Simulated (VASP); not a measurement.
# Se (P-3m1) in VASP: single point with PBEsol

Aim: the single point of Se with PBEsol.

Program: VASP 6.6.1. These are calculated values, not measurements. Logs are shortened: lines on timing, memory, paths and dates and some standing lists are left out, and cuts for length are marked.

## 1. The cell of the first run

Symmetry: P-3m1, No. 164, trigonal system. Conventional cell: a = 4.296 Å, b = 4.296 Å, c = 10.527 Å, α = 90.00°, β = 90.00°, γ = 120.00°. Within 5.6 Å of Se (site symmetry 3m) lie 12 Se at 4.24 to 4.41 Å. Within 5.6 Å of Se (site symmetry -3m) lie 12 Se at 4.24 to 4.30 Å.

## 2. Single point, PBEsol

The input, INCAR:

```
PREC     = Accurate       # precision mode
ENCUT    = 500            # plane-wave cutoff, eV
EDIFF    = 1E-6           # SCF threshold, eV
ISMEAR   = 1              # smearing method
SIGMA    = 0.1            # smearing width, eV
LREAL    = False          # projectors in reciprocal space
LASPH    = True           # aspherical terms in the spheres
NELM     = 120            # most SCF steps
ALGO     = Normal         # electronic algorithm
ISIF     = 2              # what is computed and relaxed
LWAVE    = False          # write WAVECAR
LCHARG   = False          # write CHGCAR
GGA      = PS             # functional
NBANDS   = 16             # bands
GGA_COMPAT= False
```

The input, KPOINTS:

```
Automatic mesh
0
Gamma
  6 6 2
```

The input, POSCAR:

```
Se
1.0
    4.2964150000      0.0000000000      0.0000000000
   -2.1482080000      3.7208050000      0.0000000000
    0.0000000000      0.0000000000     10.5274100000
Se
3
Direct
    0.3333333333      0.6666666667      0.1732380000
    0.6666666667      0.3333333333      0.8267620000
    0.0000000000      0.0000000000      0.5000000000
```

Potentials or basis: VASP PAW PBE potentials, release 64 (Se).

On the command line:

```bash
cat potpaw_PBE.64/Se/POTCAR > POTCAR
mpirun -np 1 vasp_std > vasp.out
```

OUTCAR:

```text
PREC = Accurate
   ENCUT = 500
   EDIFF = 1E-6
   ISMEAR = 1
   LREAL = False
   LASPH = True
   NELM = 120
   ISIF = 2
   GGA = PS

 ion  position               nearest neighbor table
   1  0.333  0.667  0.173-
   2  0.667  0.333  0.827-
   3  0.000  0.000  0.500-

  LATTYP: Found a hexagonal cell.
 ALAT       =     4.2964150000
 C/A-ratio  =     2.4502777316

  Lattice vectors:

 A1 = (   4.2964150000,   0.0000000000,   0.0000000000)
 A2 = (  -2.1482080000,   3.7208050000,   0.0000000000)
 A3 = (   0.0000000000,   0.0000000000,  10.5274100000)

Analysis of symmetry for initial positions (statically):
=====================================================================
 Subroutine PRICEL returns:
 Original cell was already a primitive cell.

 Routine SETGRP: Setting up the symmetry group for a
 hexagonal supercell.

 Subroutine GETGRP returns: Found 12 space group operations
 (whereof 12 operations were pure point group operations)
 out of a pool of 24 trial point group operations.

The static configuration has the point symmetry D_3d.

Analysis of symmetry for dynamics (positions and initial velocities):
=====================================================================
 Subroutine PRICEL returns:
 Original cell was already a primitive cell.

 Routine SETGRP: Setting up the symmetry group for a
 hexagonal supercell.

 Subroutine GETGRP returns: Found 12 space group operations
 (whereof 12 operations were pure point group operations)
 out of a pool of 24 trial point group operations.

The dynamic configuration has the point symmetry D_3d.

 Subroutine INISYM returns: Found 12 space group operations
 (whereof 12 operations are pure point group operations),
 and found     1 'primitive' translations

----------------------------------------------------------------------------------------

                                     Primitive cell

  volume of cell :     168.2925

  direct lattice vectors                    reciprocal lattice vectors
     4.296415000  0.000000000  0.000000000     0.232752190  0.134379554  0.000000000
    -2.148208000  3.720805000  0.000000000     0.000000000  0.268759045  0.000000000
     0.000000000  0.000000000 10.527410000     0.000000000  0.000000000  0.094990126

  length of vectors
     4.296415000  4.296415653 10.527410000     0.268759086  0.268759045  0.094990126

  position of ions in fractional coordinates (direct lattice)
     0.333333333  0.666666667  0.173238000
     0.666666667  0.333333333  0.826762000
     0.000000000  0.000000000  0.500000000

  ion indices of the primitive-cell ions
   primitive index   ion index
                 1           1
                 2           2
                 3           3

----------------------------------------------------------------------------------------

 KPOINTS: Automatic mesh

Automatic generation of k-mesh.
 Grid dimensions read from file:
 generate k-points for:    6    6    2

 Generating k-lattice:

  Cartesian coordinates                     Fractional coordinates (reciprocal lattice)
     0.038792032  0.022396592  0.000000000     0.166666667  0.000000000  0.000000000
     0.000000000  0.044793174  0.000000000     0.000000000  0.166666667  0.000000000
     0.000000000  0.000000000  0.047495063     0.000000000  0.000000000  0.500000000

  Length of vectors
     0.044793181  0.044793174  0.047495063

  Shift w.r.t. Gamma in fractional coordinates (k-lattice)
     0.000000000  0.000000000  0.000000000

 Subroutine IBZKPT returns following result:
 ===========================================

 Found     14 irreducible k-points:

 Following reciprocal coordinates:
            Coordinates               Weight
  0.000000  0.000000  0.000000      1.000000
  0.166667  0.000000  0.000000      6.000000
  0.333333  0.000000  0.000000      6.000000
  0.500000  0.000000  0.000000      3.000000
  0.166667  0.166667  0.000000      6.000000
  0.333333  0.166667  0.000000     12.000000
  0.333333  0.333333  0.000000      2.000000
  0.000000  0.000000  0.500000      1.000000
  0.166667  0.000000  0.500000      6.000000
  0.333333  0.000000  0.500000      6.000000
  0.500000  0.000000  0.500000      3.000000
  0.166667  0.166667  0.500000      6.000000
  0.333333  0.166667  0.500000     12.000000
  0.333333  0.333333  0.500000      2.000000
   k-points           NKPTS =     14   k-points in BZ     NKDIM =     14   number of bands    NBANDS=     16
   number of dos      NEDOS =    301   number of ions     NIONS =      3
   total plane-waves  NPLWV =  81920
   dimension x,y,z NGX =    32 NGY =   32 NGZ =   80
   dimension x,y,z NGXF=    64 NGYF=   64 NGZF=  160
   ions per type =               3
   NGX,Y,Z   is equivalent  to a cutoff of  12.38, 12.38, 12.63 a.u.
   NGXF,Y,Z  is equivalent  to a cutoff of  24.76, 24.76, 25.27 a.u.
 SYSTEM =  unknown system
   PREC   = accura    normal or accurate (medium, high low for compatibility)
   ISTART =      0    job   : 0-new  1-cont  2-samecut
   ICHARG =      2    charge: 1-file 2-atom 10-const
   ISPIN  =      1    spin polarized calculation?
   LNONCOLLINEAR =      F non collinear calculations
   LSORBIT =      F    spin-orbit coupling
   LASPH  =      T    aspherical Exc in radial PAW
   ENCUT  =  500.0 eV  36.75 Ry    6.06 a.u.   7.83  7.83 19.19*2*pi/ulx,y,z
   NELM   =    120;   NELMIN=  2; NELMDL= -5     # of ELM steps
   EDIFF  = 0.1E-05   stopping-criterion for ELM
   LREAL  =      F    real-space projection
   EDIFFG = 0.1E-04   stopping-criterion for IOM
   NSW    =      0    number of steps for IOM
   IBRION =     -1    ionic relax: 0-MD 1-quasi-New 2-CG
   NFREE  =      0    steps in history (QN), initial steepest desc. (CG)
   ISIF   =      2    stress and relaxation
   ISYM   =      2    0-nonsym 1-usesym 2-fastsym
   POTIM  = 0.5000    time-step for ionic-motion
   TEBEG  =    0.0;   TEEND  =   0.0 temperature during run
   PSTRESS=    0.0 pullay stress
   NELECT =      18.0000    total number of electrons
   NUPDOWN=      -1.0000    fix difference up-down
   EMIN   =  10.00;   EMAX   =-10.00  energy-range for DOS
   EFERMI =   0.00;   METHOD = LEGACY
   ISMEAR =     1;   SIGMA  =   0.10  broadening in eV -4-tet -1-fermi 0-gaus
   EFERMI_NEDOS =   21; number of points for ismear=-14 and -15
   IALGO  =     38    algorithm
   IMIX   =      4    mixing-type and parameters
     AMIX     =   0.40;   BMIX     =  1.00
     AMIX_MAG =   1.60;   BMIX_MAG =  1.00
  volume/ion in A,a.u.               =      56.10       378.56
  Fermi-wavevector in a.u.,A,eV,Ry     =   0.777101  1.468508  8.216366  0.603886
  Thomas-Fermi vector in A             =   1.879718
   LORBIT       =      0    0 simple, 1 ext, 2 COOP (PROOUT), +10 PAW based schemes
   GGA     = PS    functional components
   LHFCALC =     F    Hartree Fock is set to
   AEXX    =    0.0000 exact exchange contribution
   IVDW    =     0    specifies the selected vdW correction
   LEPSILON=     F    determine dielectric tensor
   LRPA    =     F    only Hartree local field effects (RPA)
 non-spin polarized calculation
 Methfessel and Paxton  Order N= 1 SIGMA  =   0.10
  energy-cutoff  :      500.00
  volume of cell :      168.29
 maximum number of plane-waves:      4298
 NGX is ok and might be reduce to    32

 number of electron      18.0000000 magnetization

 Free energy of the ion-electron system (eV)
  ---------------------------------------------------
  ext. energy  EPLUGINS =         0.00000000
  ---------------------------------------------------
  free energy    TOTEN  =        -3.30188801 eV

  energy without entropy =       -3.29736634  energy(sigma->0) =       -3.30038079

 E-fermi :  -2.6463     XC(G=0):  -6.5291

 val. band max:       -2.6588560580   @ k =   0.3333   0.1667   0.5000
 cond. band min:      -2.6422949076   @ k =   0.3333   0.0000   0.5000
 fundamental gap:      0.0165611504
 Fermi energy:        -2.6462681259

 k-point     1 :       0.0000    0.0000    0.0000
  band No.  band energies     occupation
      1     -14.1321      2.00000
      2     -13.9328      2.00000
      3     -13.9201      2.00000
      4      -3.7750      2.00000
      5      -3.6561      2.00000
      6      -2.3712     -0.00070
[... 8 lines left out ...]
     15       4.1071      0.00000
     16       6.6516      0.00000

 k-point     2 :       0.1667    0.0000    0.0000
  band No.  band energies     occupation
      1     -14.0744      2.00000
      2     -13.8951      2.00000
      3     -13.8856      2.00000
      4      -3.7103      2.00000
      5      -3.6085      2.00000
      6      -2.7770      2.06905
[... 8 lines left out ...]
     15       4.7802      0.00000
     16       6.1830      0.00000

 k-point     3 :       0.3333    0.0000    0.0000
  band No.  band energies     occupation
      1     -13.9447      2.00000
      2     -13.8310      2.00000
      3     -13.8107      2.00000
      4      -3.7743      2.00000
      5      -3.7560      2.00000
      6      -3.5280      2.00000
[... 8 lines left out ...]
     15       5.2900      0.00000
     16       5.3806      0.00000

 k-point     4 :       0.5000    0.0000    0.0000
  band No.  band energies     occupation
      1     -13.8563      2.00000
      2     -13.8213      2.00000
      3     -13.7699      2.00000
      4      -3.9643      2.00000
      5      -3.9256      2.00000
      6      -3.8905      2.00000
[... 8 lines left out ...]
     15       4.8420      0.00000
     16       4.9739      0.00000
[... 134 lines left out ...]
 k-point    12 :       0.1667    0.1667    0.5000
  band No.  band energies     occupation
      1     -13.9539      2.00000
      2     -13.9096      2.00000
      3     -13.7913      2.00000
      4      -3.7010      2.00000
      5      -3.4731      2.00000
      6      -3.4469      2.00000
[... 8 lines left out ...]
     15       5.3925      0.00000
     16       5.8704      0.00000

 k-point    13 :       0.3333    0.1667    0.5000
  band No.  band energies     occupation
      1     -13.8602      2.00000
      2     -13.8172      2.00000
      3     -13.7709      2.00000
      4      -3.9273      2.00000
      5      -3.7087      2.00000
      6      -3.6126      2.00000
[... 8 lines left out ...]
     15       4.9290      0.00000
     16       5.8067      0.00000

 k-point    14 :       0.3333    0.3333    0.5000
  band No.  band energies     occupation
      1     -13.8159      2.00000
      2     -13.7813      2.00000
      3     -13.7813      2.00000
      4      -3.6975      2.00000
      5      -3.6962      2.00000
      6      -3.6962      2.00000
[... 8 lines left out ...]
     15       5.4026      0.00000
     16       5.8619      0.00000

------------------------ aborting loop because EDIFF is reached ----------------------------------------

  FORCE on cell =-STRESS in cart. coord.  units (eV):
  Direction    XX          YY          ZZ          XY          YZ          ZX
  --------------------------------------------------------------------------------------
  -------------------------------------------------------------------------------------
  Total       -5.6937903     -5.6937917     -5.9446393      0.0000008      0.0000000     -0.0000000
  in kB      -54.2060019    -54.2060155    -56.5941341      0.0000073      0.0000000     -0.0000000
  external PRESSURE =     -55.0020505 kB  Pullay stress =       0.0000000 kB

 VOLUME and BASIS-vectors are now :
 -----------------------------------------------------------------------------
  energy-cutoff  :      500.00
  volume of cell :      168.29
      direct lattice vectors                 reciprocal lattice vectors
     4.296415000  0.000000000  0.000000000     0.232752190  0.134379554  0.000000000
    -2.148208000  3.720805000  0.000000000     0.000000000  0.268759045  0.000000000
     0.000000000  0.000000000 10.527410000     0.000000000  0.000000000  0.094990126

 POSITION                                       TOTAL-FORCE (eV/Angst)
 -----------------------------------------------------------------------------------
     -0.00000      2.48054      1.82375        -0.000000      0.000000      0.201828
      2.14821      1.24027      8.70366         0.000000     -0.000000     -0.201828
      0.00000      0.00000      5.26370        -0.000000      0.000000      0.000000
 -----------------------------------------------------------------------------------
    total drift:                               -0.000000      0.000000      0.000000

  FREE ENERGIE OF THE ION-ELECTRON SYSTEM (eV)
  ---------------------------------------------------
  free  energy   TOTEN  =        -3.3018880126 eV

  energy  without entropy=       -3.2973663445  energy(sigma->0) =       -3.30038079
```

Run time: 19 s. Hardware: 1 thread of Intel Xeon Platinum 8488C (Sapphire Rapids), shared host; peak memory 0.26 GiB.

Results:

```
Free energy            : -3.3019 eV
Pressure               : -5.5 GPa
Largest force          : 0.202 eV/Å
Band gap on the k mesh : zero (bands 9 and 10 overlap by 0.52 eV)
```

Forces on the atoms (eV/Å):
```
Se   0.000  0.000  0.202
Se   0.000  0.000 -0.202
Se   0.000  0.000  0.000
```

Stress tensor (GPa, compression positive):
```
-5.42  0.00  0.00
 0.00 -5.42  0.00
 0.00  0.00 -5.66
```

Levels at points of the mesh, in eV from the Fermi level:
```csv
k point,band 4,band 5,band 6,band 7,band 8,band 9,band 10,band 11,band 12,band 13
"(0.00, 0.00, 0.00)",-1.13,-1.01,0.28,0.28,0.31,0.31,0.46,0.46,0.46,5.01
"(0.50, 0.00, 0.00)",-1.32,-1.28,-1.24,-0.19,-0.18,-0.12,-0.06,0.11,0.15,6.56
"(0.00, 0.00, 0.50)",-1.46,-0.19,-0.10,0.24,0.24,0.40,0.40,0.41,0.41,5.77
"(0.50, 0.00, 0.50)",-1.46,-1.16,-1.12,-0.36,-0.35,-0.12,-0.06,0.25,0.25,6.86
```

Caveat: the cell stands under tension; the PAW data sets were made with another functional, which shifts forces and pressure a little; this functional lacks dispersion, which binds layers or chains, so the pressure and a relaxed spacing across them are unreliable.
